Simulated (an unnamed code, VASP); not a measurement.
**One calculation of Ta2Si, two programs**

```
Ta Si
1.0
    -3.13522    3.04903    2.53351
     3.09348   -3.04354    2.47573
     3.13037    3.03869   -2.52679
Ta Si
4 2
Direct
  0.65506 0.80065 0.51601
  0.82878 0.35081 0.16099
  0.38031 0.16845 0.51098
  0.17597 0.69160 0.84120
  0.26973 0.26048 0.98905
  0.77220 0.78476 0.99776
```

Change from the starting cell: kmesh displaced: [4, 4, 2] Gamma-centred.

Alike in both runs: task single point; functional PBEsol; k mesh 4 × 4 × 2; occupations gaussian, width 0.1 eV; no spin polarisation.

```csv
,VASP,unnamed code
version,VASP 6.6.1,unnamed code
potentials or method,"VASP PAW PBE potentials, release 64 (Ta_pv, Si)","scalar-relativistic, plane waves, PAW"
plane-wave cutoff (eV),520,420
valence electrons in the cell,52,60
```

```csv
,VASP,unnamed code,unnamed code less VASP
gap on the k mesh at the Fermi level (eV),none,none,-
pressure (GPa),5.4,5.1,-0.31
"traceless stress, the component that is largest in VASP (GPa)",-4.62,-4.64,-0.015
rms of the force components (eV/Å),1.512,1.506,-0.0058
```

VASP's potentials were made for PBE, not for PBEsol. Atom by atom the forces differ by 0.008 eV/Å (rms over components). A gap of «none» marks a metal or a gap that the smearing closes. With one functional, cell and mesh, what is left measures potentials, basis and numerics. VASP's potentials hold 52 valence electrons a cell and the unnamed code's 60, so a difference there can come from the potentials and not from the codes.

The k mesh is coarse, so the values compare programs but aren't converged. Spin-orbit coupling is off throughout.

How long it took:

- unnamed code: 11 s of wall time on 1 thread of an Intel Xeon at 2.5 GHz (Skylake/Cascade Lake), started by `dft run input.yaml --threads 1 --pin off --max-ram 2560MiB --backend cpu --events-out ev --progress --plain --runs-dir out`.

Each time is that of a single run on a shared host, so it is rough. A time includes anything else that the run computed. The unnamed code was a development build. These times show the scale of the cost.
